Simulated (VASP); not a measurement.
# Sb: single point with r2SCAN

Crystal: Sb.

```
CELL_PARAMETERS angstrom
2.17316 1.25467 3.91921
-2.17316 1.25467 3.91921
0.00000 -2.50935 3.91921
ATOMIC_POSITIONS crystal
Sb 0.23056 0.23056 0.23056
Sb 0.76944 0.76944 0.76944
```

```yaml
Program: VASP 6.6.1
Task: single point
Functional: r2SCAN
Potentials_or_basis: VASP PAW PBE potentials, release 64 (Sb)
Cutoff: 520 eV
k_mesh: 12 × 12 × 12
Occupations: gaussian, width 0.05 eV
Spin: no spin polarisation
```

```yaml
Pressure: -0.3 GPa
Largest_force: 0.055 eV/Å
Band_gap_on_the_k_mesh: zero (bands 5 and 6 overlap by 0.13 eV)
```

Forces on the atoms (eV/Å):
```
Sb   0.000  0.000  0.055
Sb   0.000  0.000 -0.055
```

Stress tensor (GPa, compression positive):
```
-0.27  0.00  0.00
 0.00 -0.27  0.00
 0.00  0.00 -0.35
```

Levels at points of the mesh, in eV from the Fermi level:
| k point | band 2 | band 3 | band 4 | band 5 | band 6 | band 7 | band 8 | band 9 |
| --- | --- | --- | --- | --- | --- | --- | --- | --- |
| (0.00, 0.00, 0.00) | -5.18 | -2.27 | -1.91 | -1.91 | 1.79 | 2.55 | 2.55 | 5.62 |
| (0.50, 0.00, 0.00) | -9.80 | -2.28 | -2.23 | -0.37 | -0.14 | 0.32 | 0.82 | 7.70 |
| (0.50, 0.50, 0.00) | -8.42 | -5.30 | -3.78 | -3.69 | 1.68 | 4.78 | 5.73 | 6.68 |
| (0.50, 0.50, 0.50) | -8.97 | -1.49 | -1.49 | -0.43 | 0.36 | 0.36 | 1.36 | 7.06 |

Wall time 7.6 min on 1 thread of AMD EPYC 7R13 Processor (Zen 3), on a shared host, peak memory 0.26 GiB.

Caveat: the PAW data sets were made with another functional, which shifts forces and pressure a little; spin-orbit coupling is left out, which moves the levels of the heavy elements.
